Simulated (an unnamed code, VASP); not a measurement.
## SrCl2 in VASP and in the unnamed code

```
CELL_PARAMETERS angstrom
0.00000 3.59314 3.59314
3.59314 0.00000 3.59314
3.59314 3.59314 0.00000
ATOMIC_POSITIONS crystal
Sr 0.00000 0.00000 0.00000
Cl 0.25000 0.25000 0.25000
Cl 0.75000 0.75000 0.75000
```

Change from the starting cell: hydrostatic strain +2.7%.

Alike in both runs: task single point; functional r2SCAN; k mesh 6 × 6 × 6; no spin polarisation.

|  | VASP | unnamed code |
| --- | --- | --- |
| version | VASP 6.6.1 | unnamed code |
| potentials or method | VASP PAW PBE potentials, release 64 (Sr_sv, Cl) | plane waves, PAW |
| plane-wave cutoff (eV) | 520 | 500 |
| occupations | gaussian, width 0.01 eV | fixed |
| valence electrons in the cell | 24 | 24 |

|  | VASP | unnamed code | unnamed code less VASP |
| --- | --- | --- | --- |
| gap on the k mesh at the Fermi level (eV) | 5.64 | 5.64 | -0.002 |
| pressure (GPa) | -2.5 | -2.5 | -0.02 |

VASP's potentials were made for PBE, not for r2SCAN.

Time and hardware:

- unnamed code: 1.9 s of wall time on 4 threads of an Arm Neoverse V1, started by `dft run input.yaml --threads 4 --pin off --max-ram 4608MiB --backend cpu --events-out ev --progress --plain --runs-dir out`.

Each time is that of a single run on a host shared with other jobs, which can slow it. A run may also have computed things that aren't shown. The unnamed code was a development build.
